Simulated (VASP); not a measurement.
A run of VASP 6.6.1 is set up as follows.

INCAR

```
PREC = Accurate ; ENCUT = 500
EDIFF = 1E-6 ; ISMEAR = -1
SIGMA = 0.1 ; LREAL = False
LASPH = True ; NELM = 200
ALGO = Normal ; ISIF = 2
LWAVE = False ; LCHARG = False
ISPIN = 2 ; MAGMOM = 1.5 1.5
LORBIT = 11 ; LMAXMIX = 4
GGA = PE ; NBANDS = 24
GGA_COMPAT = False
```

File KPOINTS:

```
regular mesh
0
Gamma
  7 7 7
```

The input POSCAR:

```
V
1.0
    2.9987826587      0.0000000000      0.0000000000
    0.0000000000      2.9987826587      0.0000000000
    0.0000000000      0.0000000000      2.9987826587
V
2
Direct
    0.0000000000      0.0000000000      0.0000000000
    0.5000000000      0.5000000000      0.5000000000
```

Potentials or basis: VASP PAW PBE potentials, release 64 (V_sv).

Launch:

```sh
$ cat potpaw_PBE.64/V_sv/POTCAR > POTCAR
$ mpirun -np 1 vasp_std > vasp.out
```

Question: Predict the pressure.

Answer: 0.2 GPa.

Question: Estimate the band gap on the k mesh.

Answer: Zero (filled and empty bands overlap).

Question: What does it give for the net moment?

Answer: 0.00 μB per cell.

Caveat: the moments typed at the start vanished in this run.

Timing: the PBE single point behind this (2 atoms in its input) took 22 s of wall time on one MPI rank of Intel Xeon 8481C. The host was shared with other jobs.
